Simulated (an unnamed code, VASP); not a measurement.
# One calculation of ZnInGaO4, two programs

```
CELL_PARAMETERS angstrom
1.67802 0.96881 8.70360
-1.67802 0.96881 8.70360
0.00000 -1.93761 8.70360
ATOMIC_POSITIONS crystal
Zn 0.21880 0.21880 0.21880
In 0.00309 0.00309 0.00309
Ga 0.78706 0.78706 0.78706
O 0.29527 0.29527 0.29527
O 0.71124 0.71124 0.71124
O 0.12103 0.12103 0.12103
O 0.86352 0.86352 0.86352
```

Alike in both runs: functional PBE; k mesh 9 × 9 × 9; occupations gaussian, width 0.02 eV; no spin polarisation.

The unnamed code relaxed the structure, and its values are those at the end. VASP's run is a single point on that final structure, the one shown.

```csv
,VASP,unnamed code
version,VASP 6.6.1,unnamed code
potentials or method,"VASP PAW PBE potentials, release 64 (Zn, In_d, Ga_d, O)","scalar-relativistic, plane waves, PAW"
plane-wave cutoff (eV),520,420
valence electrons in the cell,62,62
```

VASP gave:

```
gap on the k mesh at the Fermi level (eV) : 1.10
least direct gap on the mesh (eV)         : 1.10
pressure (GPa)                            : 0.7
rms of the force components (eV/Å)        : 0.005
```

Q: What did the unnamed code give for the same quantities?

A: gap on the k mesh at the Fermi level (eV): 1.11; least direct gap on the mesh (eV): 1.11; pressure (GPa): 0.0; rms of the force components (eV/Å): 0.000.

Cost of the runs:

- unnamed code: 6.5 min of wall time on 1 thread of an Arm Neoverse V1, started by `dft run input.yaml --threads 1 --pin off --max-ram 3072MiB --backend cpu --events-out ev --progress --plain --runs-dir out`.

Each run was timed once on a shared host, so it is rough. The unnamed code's time covers its whole relaxation, of 11 steps. The unnamed code was a development build.
